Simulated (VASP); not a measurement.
## Ca2ScGaC6N6: relaxation of cell and atoms with PBE

Crystal: Ca2ScGaC6N6.

```
Ca Sc Ga C N
1.0
     0.00000    5.18600    5.18600
     5.18600    0.00000    5.18600
     5.18600    5.18600    0.00000
Ca Sc Ga C N
2 1 1 6 6
Cartesian
  2.5930 2.5930 2.5930
  7.7790 7.7790 7.7790
  5.1860 5.1860 5.1860
  0.0000 0.0000 0.0000
  1.8960 5.1860 5.1860
  5.1860 1.8960 5.1860
  5.1860 5.1860 1.8960
  8.4760 5.1860 5.1860
  5.1860 8.4760 5.1860
  5.1860 5.1860 8.4760
  3.0660 5.1860 5.1860
  5.1860 3.0660 5.1860
  5.1860 5.1860 3.0660
  7.3060 5.1860 5.1860
  5.1860 7.3060 5.1860
  5.1860 5.1860 7.3060
```

```
Program                : VASP 6.6.1
Task                   : relaxation of cell and atoms
Functional             : PBE
Potentials or basis    : VASP PAW PBE potentials, release 64 (Ca_sv, Sc_sv, Ga_d, C, N)
Cutoff                 : 600 eV
k mesh                 : 4 × 4 × 4
Occupations            : gaussian, width 0.1 eV
Spin                   : no spin polarisation
Dipole correction      : no
Further INCAR settings : LREAL = Auto; ALGO = Normal; EDIFF = 1e-07; IBRION = 2; EDIFFG = -0.04; NSW = 90; ISIF = 3
```

```yaml
Relaxed_volume: 20.74 Å³/atom
Relaxed_cell: a = 7.771 Å, b = 7.771 Å, c = 7.771 Å, α = 60.00°, β = 60.00°, γ = 60.00°
Space_group_after_relaxing_to_0.1_Å: Fm-3m (No. 225)
Energy_gained_by_relaxing: 149.5 meV/atom
Ionic_steps: 21
Pressure_after_relaxing: 0.0 GPa
Largest_force_after_relaxing: 0.034 eV/Å
Band_gap_on_the_k_mesh: zero (bands 49 and 50 overlap by 0.36 eV)
```

Forces on the atoms (eV/Å):
```
Ca   0.000  0.000  0.000
Ca   0.000  0.000  0.000
Sc   0.000  0.000  0.000
Ga   0.000  0.000  0.000
C   -0.033  0.000  0.000
C    0.000 -0.033  0.000
C    0.000  0.000 -0.033
C    0.033  0.000  0.000
C    0.000  0.033  0.000
C    0.000  0.000  0.033
N   -0.034  0.000  0.000
N    0.000 -0.034  0.000
N    0.000  0.000 -0.034
N    0.034  0.000  0.000
N    0.000  0.034  0.000
N    0.000  0.000  0.034
```

Step by step:
```tsv
step	energy change (eV)	largest force (eV/Å)	pressure (GPa)	volume (Å³)
1	0.0000	1.8180	12.83	278.95
2	-0.2446	6.8780	-8.16	339.20
3	-1.3891	4.5831	-0.16	308.11
4	-2.3461	1.0869	1.05	330.85
5	-2.3537	0.6950	0.86	329.03
6	-2.3769	0.2004	-0.27	333.32
7	-2.3772	0.2573	-0.40	333.85
8	-2.3815	0.1603	-0.30	334.54
9	-2.3824	0.2725	-0.23	335.09
10	-2.3854	0.1042	-0.41	335.41
11	-2.3860	0.0718	-0.52	335.63
12	-2.3879	0.0506	-0.38	335.15
13	-2.3888	0.1603	-0.17	334.48
14	-2.3901	0.0606	-0.22	333.93
15	-2.3902	0.0568	-0.24	333.66
16	-2.3906	0.0414	-0.17	333.28
17	-2.3909	0.1151	0.02	332.37
18	-2.3912	0.0720	0.01	332.06
19	-2.3912	0.0444	0.01	331.83
20	-2.3913	0.0417	0.01	331.83
21	-2.3916	0.0338	0.01	331.81
```

Final structure:
```
Ca Sc Ga C N
1.0
     0.00000    5.49481    5.49481
     5.49481    0.00000    5.49481
     5.49481    5.49481    0.00000
Ca Sc Ga C N
2 1 1 6 6
Direct
  0.25000 0.25000 0.25000
  0.75000 0.75000 0.75000
  0.50000 0.50000 0.50000
  0.00000 0.00000 0.00000
  0.80556 0.19444 0.19444
  0.19444 0.80556 0.19444
  0.19444 0.19444 0.80556
  0.19444 0.80556 0.80556
  0.80556 0.19444 0.80556
  0.80556 0.80556 0.19444
  0.69780 0.30220 0.30220
  0.30220 0.69780 0.30220
  0.30220 0.30220 0.69780
  0.30220 0.69780 0.69780
  0.69780 0.30220 0.69780
  0.69780 0.69780 0.30220
```

Levels at points of the mesh, in eV from the Fermi level:
| k point | band 47 | band 48 | band 49 | band 50 | band 51 | band 52 |
| --- | --- | --- | --- | --- | --- | --- |
| (0.00, 0.00, 0.00) | -4.33 | -1.22 | -0.34 | -0.34 | -0.34 | 0.29 |
| (0.50, 0.00, 0.00) | -4.13 | -0.24 | -0.11 | 0.43 | 0.43 | 0.50 |
| (0.50, 0.50, 0.00) | -4.31 | -0.32 | -0.09 | 0.64 | 0.71 | 0.73 |

Run time: 47 min on 1 thread of Intel(R) Xeon(R) 6975P-C (Granite Rapids), with other jobs on the host, peak memory 0.64 GiB.

Caveat: the volume moved by over 15 % at a fixed basis, so the end points are rough.
